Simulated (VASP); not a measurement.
Wanted: the native input for a VASP 6.6.1 run.

* Task: single point
* Functional: PBE
* Potentials or basis: VASP PAW PBE potentials, release 64 (Cm, As)
* Cutoff: 520 eV
* k mesh: 10 × 10 × 10
* Occupations: fermi-dirac, width 0.05 eV
* Spin: collinear spin
* Starting moments: [7.0, 0.0] μB
* Dipole correction: no
* Further INCAR settings: ALGO = Normal; EDIFF = 1e-07; NBANDS = 22

The structure of CmAs lies in POSCAR:

```
CmAs
1.0
    0.0000000000      2.9505000000      2.9505000000
    2.9505000000      0.0000000000      2.9505000000
    2.9505000000      2.9505000000      0.0000000000
Cm As
1 1
Direct
    0.5000000000      0.5000000000      0.5000000000
    0.0000000000      0.0000000000      0.0000000000
```

One way to write it, as run:

INCAR

```
PREC = Accurate
ENCUT = 520
EDIFF = 1E-7
ISMEAR = -1
SIGMA = 0.05
LREAL = F
LASPH = T
NELM = 150
ALGO = Normal
ISIF = 2
LWAVE = F
LCHARG = F
ISPIN = 2
MAGMOM = 7 0
LORBIT = 11
LMAXMIX = 6
GGA = PE
NBANDS = 22
```

KPOINTS

```
regular mesh
0
Gamma
  10 10 10
```

Potentials or basis: VASP PAW PBE potentials, release 64 (Cm, As).

Command:

```bash
$ cat potpaw_PBE.64/Cm/POTCAR potpaw_PBE.64/As/POTCAR > POTCAR
$ mpirun -np 1 vasp_std > vasp.out
```

It gave:

| Quantity | Value |
| --- | --- |
| Pressure | 0.6 GPa |
| Band gap on the k mesh | zero (filled and empty bands overlap) |
| Net moment | 6.97 μB per cell |
| Site moments | Cm +6.74; As -0.09 μB |
| Valence electrons inside the program's atomic spheres | Cm 16.14; As 2.87 |

Caveat: the magnetic or orbital state may not be the lowest; spin-orbit coupling is left out, which moves the levels of the heavy elements.

Wall time 2.5 min on 1 thread of AMD EPYC 7R13 Processor (Zen 3), on a shared host, peak memory 0.25 GiB.
